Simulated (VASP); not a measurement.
# TaTiN (P4_2/mmc) in VASP: notebook

TaTiN is run at these levels: PBE; tasks: single point.

Program: VASP 6.6.1. These are calculated values, not measurements. Logs are shortened: lines on timing, memory, paths and dates and some standing lists are left out, and cuts for length are marked.

**1. The cell of the first run**

Symmetry: P4_2/mmc, No. 131, tetragonal system. The conventional cell has a = 3.897 Å, b = 3.897 Å, c = 5.723 Å, α = 90.00°, β = 90.00°, γ = 90.00°. Ti (site symmetry -4m2) has 4 N at 2.42 Å and 2 Ti at 2.86 Å and 8 Ta at 3.10 Å within 3.2 Å. Within 2.6 Å of Ta (site symmetry mmm) lie 2 N at 1.95 Å. N (site symmetry mmm) has 2 Ta at 1.95 Å and 4 Ti at 2.42 Å within 2.6 Å.

The cell was generated, and may not be a known phase.

**2. Single point, PBE**

The input, INCAR:

```
SYSTEM = TaTiN
PREC = Accurate
ENCUT = 520
EDIFF = 1E-6
ISMEAR = 0
SIGMA = 0.1
LREAL = .FALSE.
LASPH = .TRUE.
NELM = 100
ALGO = Normal
ISIF = 2
LWAVE = .FALSE.
LCHARG = .TRUE.
GGA = PE
LELF = .TRUE.
LVHAR = .TRUE.
NBANDS = 37
```

The input, KPOINTS:

```
regular mesh
0
G
  10 10 8
  0 0 0
```

The input, POSCAR:

```
TaTiN
1.0
    3.8971825583      0.0000000000      0.0000000000
    0.0000000000      3.8971825583      0.0000000000
    0.0000000000      0.0000000000      5.7226231846
Ti Ta N
2 2 2
Direct
    0.0000000000      0.0000000000      0.7500000000
    0.0000000000      0.0000000000      0.2500000000
    0.5000000000      0.5000000000      0.0000000000
    0.5000000000      0.5000000000      0.5000000000
    0.5000000000      0.0000000000      0.5000000000
    0.0000000000      0.5000000000      0.0000000000
```

Potentials or basis: VASP PAW PBE potentials, release 64 (Ti_sv, Ta_pv, N).

Started as:

```sh
cat potpaw_PBE.64/Ti_sv/POTCAR potpaw_PBE.64/Ta_pv/POTCAR potpaw_PBE.64/N/POTCAR > POTCAR
mpirun -np 1 vasp_std > vasp.out
```

OUTCAR:

```text
SYSTEM = TaTiN
   PREC = Accurate
   ENCUT = 520
   EDIFF = 1E-6
   ISMEAR = 0
   LREAL = .FALSE.
   LASPH = .TRUE.
   NELM = 100
   ISIF = 2
   GGA = PE

 ion  position               nearest neighbor table
   1  0.000  0.000  0.750-   2 2.86   2 2.86   4 3.10   3 3.10   3 3.10   4 3.10   3 3.10   4 3.10
                             3 3.10   4 3.10
   2  0.000  0.000  0.250-   1 2.86   1 2.86   4 3.10   3 3.10   3 3.10   4 3.10   3 3.10   4 3.10
                             3 3.10   4 3.10
   3  0.500  0.500  0.000-   6 1.95   6 1.95   4 2.86   4 2.86   1 3.10   1 3.10   2 3.10   1 3.10
                             2 3.10   2 3.10   1 3.10   2 3.10
   4  0.500  0.500  0.500-   5 1.95   5 1.95   3 2.86   3 2.86   1 3.10   1 3.10   2 3.10   2 3.10
                             1 3.10   2 3.10   1 3.10   2 3.10
   5  0.500  0.000  0.500-   4 1.95   4 1.95
   6  0.000  0.500  0.000-   3 1.95   3 1.95

  LATTYP: Found a simple tetragonal cell.
 ALAT       =     3.8971825583
 C/A-ratio  =     1.4684000811

  Lattice vectors:

 A1 = (   3.8971825583,   0.0000000000,   0.0000000000)
 A2 = (   0.0000000000,   3.8971825583,   0.0000000000)
 A3 = (   0.0000000000,   0.0000000000,   5.7226231846)

Analysis of symmetry for initial positions (statically):
=====================================================================
 Subroutine PRICEL returns:
 Original cell was already a primitive cell.

 Routine SETGRP: Setting up the symmetry group for a
 simple tetragonal supercell.

 Subroutine GETGRP returns: Found 16 space group operations
 (whereof  8 operations were pure point group operations)
 out of a pool of 16 trial point group operations.

The static configuration has the point symmetry D_2h.
 The point group associated with its full space group is D_4h.

Analysis of symmetry for dynamics (positions and initial velocities):
=====================================================================
 Subroutine PRICEL returns:
 Original cell was already a primitive cell.

 Routine SETGRP: Setting up the symmetry group for a
 simple tetragonal supercell.

 Subroutine GETGRP returns: Found 16 space group operations
 (whereof  8 operations were pure point group operations)
 out of a pool of 16 trial point group operations.

The dynamic configuration has the point symmetry D_2h.
 The point group associated with its full space group is D_4h.

 Subroutine INISYM returns: Found 16 space group operations
 (whereof  8 operations are pure point group operations),
 and found     1 'primitive' translations

----------------------------------------------------------------------------------------

                                     Primitive cell

  volume of cell :      86.9154

  direct lattice vectors                    reciprocal lattice vectors
     3.897182558  0.000000000  0.000000000     0.256595626  0.000000000  0.000000000
     0.000000000  3.897182558  0.000000000     0.000000000  0.256595626  0.000000000
     0.000000000  0.000000000  5.722623185     0.000000000  0.000000000  0.174745037

  length of vectors
     3.897182558  3.897182558  5.722623185     0.256595626  0.256595626  0.174745037

  position of ions in fractional coordinates (direct lattice)
     0.000000000  0.000000000  0.750000000
     0.000000000  0.000000000  0.250000000
     0.500000000  0.500000000  0.000000000
     0.500000000  0.500000000  0.500000000
     0.500000000  0.000000000  0.500000000
     0.000000000  0.500000000  0.000000000

  ion indices of the primitive-cell ions
   primitive index   ion index
                 1           1
                 2           2
                 3           3
                 4           4
                 5           5
                 6           6

----------------------------------------------------------------------------------------

 KPOINTS: regular mesh

Automatic generation of k-mesh.
 Grid dimensions read from file:
 generate k-points for:   10   10    8

 Generating k-lattice:

  Cartesian coordinates                     Fractional coordinates (reciprocal lattice)
     0.025659563  0.000000000  0.000000000     0.100000000  0.000000000  0.000000000
     0.000000000  0.025659563  0.000000000     0.000000000  0.100000000  0.000000000
     0.000000000  0.000000000  0.021843130     0.000000000  0.000000000  0.125000000

  Length of vectors
     0.025659563  0.025659563  0.021843130

  Shift w.r.t. Gamma in fractional coordinates (k-lattice)
     0.000000000  0.000000000  0.000000000

 Subroutine IBZKPT returns following result:
 ===========================================

 Found    105 irreducible k-points:

 Following reciprocal coordinates:
            Coordinates               Weight
  0.000000  0.000000  0.000000      1.000000
  0.100000  0.000000  0.000000      4.000000
  0.200000  0.000000  0.000000      4.000000
  0.300000  0.000000  0.000000      4.000000
  0.400000  0.000000  0.000000      4.000000
  0.500000  0.000000  0.000000      2.000000
[... 16 lines left out ...]
  0.100000  0.000000  0.125000      8.000000
  0.200000  0.000000  0.125000      8.000000
 [... further k-points ...]
   k-points           NKPTS =    105   k-points in BZ     NKDIM =    105   number of bands    NBANDS=     37
   number of dos      NEDOS =    301   number of ions     NIONS =      6
   total plane-waves  NPLWV =  43200
   dimension x,y,z NGX =    30 NGY =   30 NGZ =   48
   dimension x,y,z NGXF=    60 NGYF=   60 NGZF=   96
   ions per type =               2   2   2
   NGX,Y,Z   is equivalent  to a cutoff of  12.80, 12.80, 13.94 a.u.
   NGXF,Y,Z  is equivalent  to a cutoff of  25.59, 25.59, 27.89 a.u.
 SYSTEM =  TaTiN
   PREC   = accura    normal or accurate (medium, high low for compatibility)
   ISTART =      0    job   : 0-new  1-cont  2-samecut
   ICHARG =      2    charge: 1-file 2-atom 10-const
   ISPIN  =      1    spin polarized calculation?
   LNONCOLLINEAR =      F non collinear calculations
   LSORBIT =      F    spin-orbit coupling
   LASPH  =      T    aspherical Exc in radial PAW
   ENCUT  =  520.0 eV  38.22 Ry    6.18 a.u.   7.25  7.25 10.64*2*pi/ulx,y,z
   NELM   =    100;   NELMIN=  2; NELMDL= -5     # of ELM steps
   EDIFF  = 0.1E-05   stopping-criterion for ELM
   LREAL  =      F    real-space projection
   EDIFFG = 0.1E-04   stopping-criterion for IOM
   NSW    =      0    number of steps for IOM
   IBRION =     -1    ionic relax: 0-MD 1-quasi-New 2-CG
   NFREE  =      0    steps in history (QN), initial steepest desc. (CG)
   ISIF   =      2    stress and relaxation
   ISYM   =      2    0-nonsym 1-usesym 2-fastsym
   POTIM  = 0.5000    time-step for ionic-motion
   TEBEG  =    0.0;   TEEND  =   0.0 temperature during run
   PSTRESS=    0.0 pullay stress
   NELECT =      56.0000    total number of electrons
   NUPDOWN=      -1.0000    fix difference up-down
   EMIN   =  10.00;   EMAX   =-10.00  energy-range for DOS
   EFERMI =   0.00;   METHOD = LEGACY
   ISMEAR =     0;   SIGMA  =   0.10  broadening in eV -4-tet -1-fermi 0-gaus
   EFERMI_NEDOS =   21; number of points for ismear=-14 and -15
   IALGO  =     38    algorithm
   IMIX   =      4    mixing-type and parameters
     AMIX     =   0.40;   BMIX     =  1.00
     AMIX_MAG =   1.60;   BMIX_MAG =  1.00
  volume/ion in A,a.u.               =      14.49        97.76
  Fermi-wavevector in a.u.,A,eV,Ry     =   1.413965  2.672006 27.202083  1.999297
  Thomas-Fermi vector in A             =   2.535556
   LORBIT       =      0    0 simple, 1 ext, 2 COOP (PROOUT), +10 PAW based schemes
   GGA     = PE    functional components
   LHFCALC =     F    Hartree Fock is set to
   AEXX    =    0.0000 exact exchange contribution
   IVDW    =     0    specifies the selected vdW correction
   LEPSILON=     F    determine dielectric tensor
   LRPA    =     F    only Hartree local field effects (RPA)
 non-spin polarized calculation
 Gauss-broadening in eV      SIGMA  =   0.10
  energy-cutoff  :      520.00
  volume of cell :       86.92
 maximum number of plane-waves:      2368
 NGX is ok and might be reduce to    30
   NGX = 15   NGY = 15   NGZ = 21

 number of electron      55.9999996 magnetization

 Free energy of the ion-electron system (eV)
  ---------------------------------------------------
  ext. energy  EPLUGINS =         0.00000000
  ---------------------------------------------------
  free energy    TOTEN  =       -58.30819109 eV

  energy without entropy =      -58.29164969  energy(sigma->0) =      -58.29992039

 E-fermi :   7.1056     XC(G=0): -11.9153

 val. band max:        7.1028751791   @ k =   0.5000   0.1000   0.0000
 cond. band min:       7.1056818043   @ k =   0.0000   0.0000   0.0000
 fundamental gap:      0.0028066251
 Fermi energy:         7.1056094003

 k-point     1 :       0.0000    0.0000    0.0000
  band No.  band energies     occupation
      1     -50.2034      2.00000
      2     -50.1541      2.00000
      3     -27.6300      2.00000
      4     -27.4792      2.00000
      5     -27.4792      2.00000
      6     -27.2490      2.00000
[... 29 lines left out ...]
     36       9.1865      0.00000
     37       9.4695      0.00000

 k-point     2 :       0.1000    0.0000    0.0000
  band No.  band energies     occupation
      1     -50.2033      2.00000
      2     -50.1540      2.00000
      3     -27.6315      2.00000
      4     -27.4874      2.00000
      5     -27.4768      2.00000
      6     -27.2550      2.00000
[... 29 lines left out ...]
     36       9.3286      0.00000
     37       9.5764      0.00000

 k-point     3 :       0.2000    0.0000    0.0000
  band No.  band energies     occupation
      1     -50.2031      2.00000
      2     -50.1538      2.00000
      3     -27.6357      2.00000
      4     -27.5094      2.00000
      5     -27.4705      2.00000
      6     -27.2692      2.00000
[... 29 lines left out ...]
     36       9.5041      0.00000
     37       9.7806      0.00000

 k-point     4 :       0.3000    0.0000    0.0000
  band No.  band energies     occupation
      1     -50.2029      2.00000
      2     -50.1535      2.00000
      3     -27.6408      2.00000
      4     -27.5376      2.00000
      5     -27.4628      2.00000
      6     -27.2841      2.00000
[... 29 lines left out ...]
     36       9.9311      0.00000
     37      10.0463      0.00000
[... 683 lines left out ...]
      1     -50.2015      2.00000
      2     -50.1560      2.00000
      3     -27.6017      2.00000
      4     -27.4770      2.00000
      5     -27.4770      2.00000
      6     -27.2515      2.00000
[... 29 lines left out ...]
     36       9.0237      0.00000
     37       9.4130      0.00000

 k-point    23 :       0.1000    0.0000    0.1250
  band No.  band energies     occupation
      1     -50.2014      2.00000
      2     -50.1559      2.00000
      3     -27.6033      2.00000
      4     -27.4854      2.00000
      5     -27.4747      2.00000
      6     -27.2570      2.00000
[... 29 lines left out ...]
     36       9.1933      0.00000
     37       9.3660      0.00000

 k-point    24 :       0.2000    0.0000    0.1250
  band No.  band energies     occupation
      1     -50.2012      2.00000
      2     -50.1557      2.00000
      3     -27.6074      2.00000
      4     -27.5078      2.00000
      5     -27.4687      2.00000
      6     -27.2702      2.00000
[... 29 lines left out ...]
     36       9.6146      0.00000
     37       9.6449      0.00000

 [... further k-points ...]
[... 5 lines left out ...]
  --------------------------------------------------------------------------------------
  -------------------------------------------------------------------------------------
  Total        0.2682338      0.2682338      0.0283479     -0.0000000      0.0000000      0.0000000
  in kB        4.9445569      4.9445569      0.5225592     -0.0000000      0.0000000      0.0000000
  external PRESSURE =       3.4705576 kB  Pullay stress =       0.0000000 kB

 VOLUME and BASIS-vectors are now :
 -----------------------------------------------------------------------------
  energy-cutoff  :      520.00
  volume of cell :       86.92
      direct lattice vectors                 reciprocal lattice vectors
     3.897182558  0.000000000  0.000000000     0.256595626  0.000000000  0.000000000
     0.000000000  3.897182558  0.000000000     0.000000000  0.256595626  0.000000000
     0.000000000  0.000000000  5.722623185     0.000000000  0.000000000  0.174745037

 POSITION                                       TOTAL-FORCE (eV/Angst)
 -----------------------------------------------------------------------------------
      0.00000      0.00000      4.29197         0.000000      0.000000      0.000000
      0.00000      0.00000      1.43066         0.000000      0.000000     -0.000000
      1.94859      1.94859      0.00000         0.000000      0.000000      0.000000
      1.94859      1.94859      2.86131         0.000000      0.000000      0.000000
      1.94859      0.00000      2.86131         0.000000      0.000000      0.000000
      0.00000      1.94859      0.00000         0.000000      0.000000      0.000000
 -----------------------------------------------------------------------------------
    total drift:                                0.000000      0.000000      0.000000

  FREE ENERGIE OF THE ION-ELECTRON SYSTEM (eV)
  ---------------------------------------------------
  free  energy   TOTEN  =       -58.3081910859 eV

  energy  without entropy=      -58.2916496855  energy(sigma->0) =      -58.29992039
```

Run time: 3.3 min. Hardware: 1 thread of Intel Xeon 6975P-C (Granite Rapids), shared host; peak memory 0.42 GiB.

Results:

| Item | Value |
| --- | --- |
| Free energy | -58.3082 eV |
| Pressure | 0.3 GPa |
| Band gap on the k mesh | zero (bands 28 and 29 overlap by 0.48 eV) |

Caveat: spin-orbit coupling is left out, which moves the levels of the heavy elements.

**3. Single point, PBE, collinear spin**

This run uses another cell than the first one, of 12.76 Å³/atom.

The input, INCAR:

```
PREC = Accurate ; ENCUT = 520
EDIFF = 1E-6 ; ISMEAR = 0
SIGMA = 0.1 ; LREAL = False
LASPH = True ; NELM = 150
ALGO = Normal ; ISIF = 2
LWAVE = False ; LCHARG = True
ISPIN = 2 ; MAGMOM = -1 1 0 0 0 0
LORBIT = 11 ; LMAXMIX = 4
GGA = PE ; LELF = True
LVHAR = True ; NBANDS = 41
```

The input, KPOINTS:

```
regular mesh
0
Gamma
  6 6 4
```

Edit POSCAR of step 2 so:

```diff
@@ -2,5 +2,5 @@
 1.0
-    3.8971825583      0.0000000000      0.0000000000
-    0.0000000000      3.8971825583      0.0000000000
-    0.0000000000      0.0000000000      5.7226231846
+    3.4213702600      0.0000000000      0.0000000000
+    0.0000000000      3.4213702600      0.0000000000
+    0.0000000000      0.0000000000      6.5415704300
 Ti Ta N
```

Potentials or basis: VASP PAW PBE potentials, release 64 (Ti_sv, Ta_pv, N).

Started as:

```sh
cat potpaw_PBE.64/Ti_sv/POTCAR potpaw_PBE.64/Ta_pv/POTCAR potpaw_PBE.64/N/POTCAR > POTCAR
mpirun -np 1 vasp_std > vasp.out
```

It took 2 min on 1 thread of Intel Xeon 6975P-C (Granite Rapids), shared host; peak memory 0.31 GiB.

It converged, with:

```
Free energy                                           : -52.4332 eV
Pressure                                              : 69.5 GPa
Band gap on the k mesh                                : zero (filled and empty bands overlap)
Net moment                                            : 0.00 μB per cell
Valence electrons inside the program's atomic spheres : Ti 10.26; Ta 9.71; N 4.00
```

Stress tensor (GPa, compression positive):
```
106.36   0.00   0.00
  0.00 106.36   0.00
  0.00   0.00  -4.31
```

Levels at points of the mesh, in eV from the Fermi level:
Spin up:
| k point | band 25 | band 26 | band 27 | band 28 | band 29 | band 30 | band 31 | band 32 |
| --- | --- | --- | --- | --- | --- | --- | --- | --- |
| (0.00, 0.00, 0.00) | -0.17 | -0.17 | -0.16 | -0.16 | 0.30 | 0.30 | 0.48 | 1.31 |
| (0.50, 0.00, 0.00) | -1.18 | -1.14 | -1.01 | -0.38 | 0.62 | 0.97 | 1.26 | 1.46 |
| (0.50, 0.50, 0.00) | -1.40 | -0.94 | -0.72 | -0.72 | 1.35 | 2.04 | 2.20 | 2.24 |
| (0.00, 0.00, 0.50) | -0.49 | -0.49 | 0.06 | 0.06 | 0.14 | 0.14 | 0.47 | 0.47 |
| (0.50, 0.00, 0.50) | -1.41 | -1.09 | -0.99 | 0.18 | 0.44 | 0.58 | 0.69 | 0.79 |
| (0.50, 0.50, 0.50) | -1.45 | -1.45 | -0.70 | -0.70 | 1.68 | 1.68 | 2.17 | 2.17 |
Spin down:
```csv
k point,band 26,band 27,band 28,band 29,band 30,band 31
"(0.00, 0.00, 0.00)",-0.17,-0.16,-0.16,0.30,0.30,0.48
"(0.50, 0.00, 0.00)",-1.14,-1.01,-0.38,0.62,0.97,1.26
"(0.50, 0.50, 0.00)",-0.94,-0.72,-0.72,1.35,2.04,2.20
"(0.00, 0.00, 0.50)",-0.49,0.06,0.06,0.14,0.14,0.47
"(0.50, 0.00, 0.50)",-1.09,-0.99,0.18,0.44,0.58,0.69
"(0.50, 0.50, 0.50)",-1.45,-0.70,-0.70,1.68,1.68,2.17
```

Caveat: the stress differs along the axes, from -4 to 106 GPa; spin-orbit coupling is left out, which moves the levels of the heavy elements.

**4. Single point, PBE**

The input, INCAR:

```
SYSTEM = TaTiN
PREC = Accurate
ENCUT = 520
EDIFF = 1E-6
ISMEAR = 0
SIGMA = 0.1
LREAL = .FALSE.
LASPH = .TRUE.
NELM = 100
ALGO = Fast
ISIF = 2
LWAVE = .FALSE.
LCHARG = .TRUE.
GGA = PE
LELF = .TRUE.
LVHAR = .TRUE.
NBANDS = 37
```

The input, KPOINTS:

```
regular mesh
0
G
  10 10 8
  0 0 0
```

Edit POSCAR of step 3 so:

```diff
@@ -2,5 +2,5 @@
 1.0
-    3.4213702600      0.0000000000      0.0000000000
-    0.0000000000      3.4213702600      0.0000000000
-    0.0000000000      0.0000000000      6.5415704300
+    3.8971825583      0.0000000000      0.0000000000
+    0.0000000000      3.8971825583      0.0000000000
+    0.0000000000      0.0000000000      5.7226231846
 Ti Ta N
```

Started as:

```sh
cat potpaw_PBE.64/Ti_sv/POTCAR potpaw_PBE.64/Ta_pv/POTCAR potpaw_PBE.64/N/POTCAR > POTCAR
mpirun -np 1 vasp_std > vasp.out
```

It took 22 min on 1 thread of Oxide Virtual Turin-like, shared host; peak memory 0.39 GiB.

It converged, with:

- Free energy: -58.3082 eV
- Pressure: 0.4 GPa
- Band gap on the k mesh: zero (bands 28 and 29 overlap by 0.48 eV)

Stress tensor (GPa, compression positive):
```
0.52 0.00 0.00
0.00 0.52 0.00
0.00 0.00 0.07
```

Levels at points of the mesh, in eV from the Fermi level:
```tsv
k point	band 25	band 26	band 27	band 28	band 29	band 30	band 31	band 32
(0.00, 0.00, 0.00)	-2.44	-1.41	-1.16	-1.16	0.00	0.92	1.27	1.33
(0.50, 0.00, 0.00)	-2.16	-1.25	-0.85	-0.14	0.27	0.80	1.23	1.53
(0.50, 0.50, 0.00)	-1.32	-0.42	-0.18	-0.11	-0.11	0.71	0.95	1.47
(0.00, 0.00, 0.50)	-0.98	-0.98	-0.70	-0.70	0.04	0.04	0.26	0.26
(0.50, 0.00, 0.50)	-1.36	-1.29	-1.22	-0.03	0.27	0.46	0.47	0.73
(0.50, 0.50, 0.50)	-1.03	-1.03	-0.76	-0.76	0.84	0.84	1.05	1.05
```

Caveat: spin-orbit coupling is left out, which moves the levels of the heavy elements.

The gap in the log of VASP goes by the Fermi energy; the results here count the filled bands.